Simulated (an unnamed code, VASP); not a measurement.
BaTiO3 in VASP and in the unnamed code

The input POSCAR:

```
BaTiO3
1.0
    4.0009892092      0.0000000000      0.0000000000
    0.0000000000      4.0009892092      0.0000000000
    0.0000000000      0.0000000000      4.0009892092
Ba Ti O
1 1 3
Direct
    0.5000000000      0.5000000000      0.5000000000
    0.0000000000      0.0000000000      0.0000000000
    0.5000000000      0.0000000000      0.0000000000
    0.0000000000      0.5000000000      0.0000000000
    0.0000000000      0.0000000000      0.5000000000
```

Contents of INCAR.step1:

```
PREC = Accurate
ENCUT = 520
ISMEAR = 0
SIGMA = 0.02
LREAL = F
LASPH = T
NELM = 100
NBANDS = 28
GGA = PE
ALGO = Normal
EDIFF = 1E-4
LWAVE = T
LCHARG = F
```

The input INCAR.step2:

```
PREC = Accurate
ENCUT = 520
EDIFF = 1E-6
ISMEAR = 0
SIGMA = 0.02
LREAL = F
LASPH = T
NELM = 100
ALGO = Normal
ISIF = 2
LWAVE = F
LCHARG = F
METAGGA = R2SCAN
LMIXTAU = T
NBANDS = 28
ISTART = 1
```

The input KPOINTS:

```
Automatic mesh
0
Gamma
  8 8 8
```

Input for the unnamed code:

```yaml
crystal:
  lattice:
    - [4.0009892092, 0.0, 0.0]
    - [0.0, 4.0009892092, 0.0]
    - [0.0, 0.0, 4.0009892092]
  atoms:
    - { symbol: Ba, position: [0.5, 0.5, 0.5] }
    - { symbol: Ti, position: [0.0, 0.0, 0.0] }
    - { symbol: O, position: [0.5, 0.0, 0.0] }
    - { symbol: O, position: [0.0, 0.5, 0.0] }
    - { symbol: O, position: [0.0, 0.0, 0.5] }
basis:
  ecutwfc: 500
kpoints:
  mp_grid: { grid: [8, 8, 8] }
  band_path: { path: [VBM, CBM], npoints: 2 }
hamiltonian:
  xc: r2scan
scf:
  occupations: { method: gaussian, width: 0.02 }
output:
  forces: true
  stress: true
  eigenvalues: true
checkpoint:
  read: start.run
  write: ck
  compress: false
  write_wavefunctions: false
  write_every: 100000
```

Alike in both runs: task single point; functional r2SCAN; k mesh 8 × 8 × 8; occupations gaussian, width 0.02 eV; no spin polarisation.

|  | VASP | unnamed code |
| --- | --- | --- |
| version | VASP 6.6.1 | unnamed code |
| potentials or method | VASP PAW PBE potentials, release 64 (Ba_sv, Ti_sv, O) | scalar-relativistic, plane waves, PAW |
| plane-wave cutoff (eV) | 520 | 500 |
| valence electrons in the cell | 40 | 40 |

VASP gave:

```
gap on the k mesh at the Fermi level (eV) : 2.14
least direct gap on the mesh (eV)         : 2.29
pressure (GPa)                            : 1.0
```

Question: Which values does the unnamed code return?

Answer: gap on the k mesh at the Fermi level (eV): 2.16; least direct gap on the mesh (eV): 2.27; pressure (GPa): -0.9.

VASP's potentials were made for PBE, not for r2SCAN.

Neither program's run includes spin-orbit coupling.

Cost of the runs:

- unnamed code: 11 s of wall time on 1 thread of an AMD EPYC 7R32 (Zen 2), started by `dft run input.yaml --threads 1 --pin off --max-ram 2560MiB --backend cpu --events-out ev --progress --plain --runs-dir out`.

Each run was timed once on a shared host, so it is rough. A run may also have computed things that aren't shown. The unnamed code was a development build.
